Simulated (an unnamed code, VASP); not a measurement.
# Two plane-wave programs on CdInS2

```
Cd In S
1.0
     4.18482    0.00000    0.00000
    -2.09241    3.62416    0.00000
     0.00000    0.00000    6.13829
Cd In S
1 1 2
Direct
  0.00000 0.00000 0.00000
  0.00000 0.00000 0.50000
  0.66667 0.33333 0.75786
  0.33333 0.66667 0.24214
```

Alike in both runs: task single point; functional PBE; k mesh 15 × 15 × 8; occupations gaussian, width 0.15 eV; no spin polarisation.

```csv
,VASP,unnamed code
version,VASP 6.6.1,unnamed code
potentials or method,"VASP PAW PBE potentials, release 64 (Cd, In_d, S)","scalar-relativistic, plane waves, PAW"
plane-wave cutoff (eV),520,420
valence electrons in the cell,37,45
```

```csv
,VASP,unnamed code,unnamed code less VASP
gap on the k mesh at the Fermi level (eV),none,none,-
pressure (GPa),-1.1,-1.2,-0.12
"traceless stress, the component that is largest in VASP (GPa)",7.10,7.09,-0.010
rms of the force components (eV/Å),0.067,0.075,+0.0080
```

Atom by atom the forces differ by 0.008 eV/Å (rms over components). A gap of «none» marks a metal or a gap that the smearing closes. The functional is the same, so the differences come from potentials, cutoffs and numerics. VASP's potentials hold 37 valence electrons a cell and the unnamed code's 45, so a difference there can come from the potentials and not from the codes.

Cost of the runs:

- unnamed code: 14 s of wall time on 2 threads of an Intel Xeon at 2.7 GHz, started by `dft run input.yaml --threads 2 --pin off --max-ram 4096MiB --backend cpu --events-out ev --progress --plain --runs-dir out`.

Each time is that of a single run on a host shared with other jobs, which can slow it. A time includes anything else that the run computed. The unnamed code was a development build. These times show the scale of the cost.
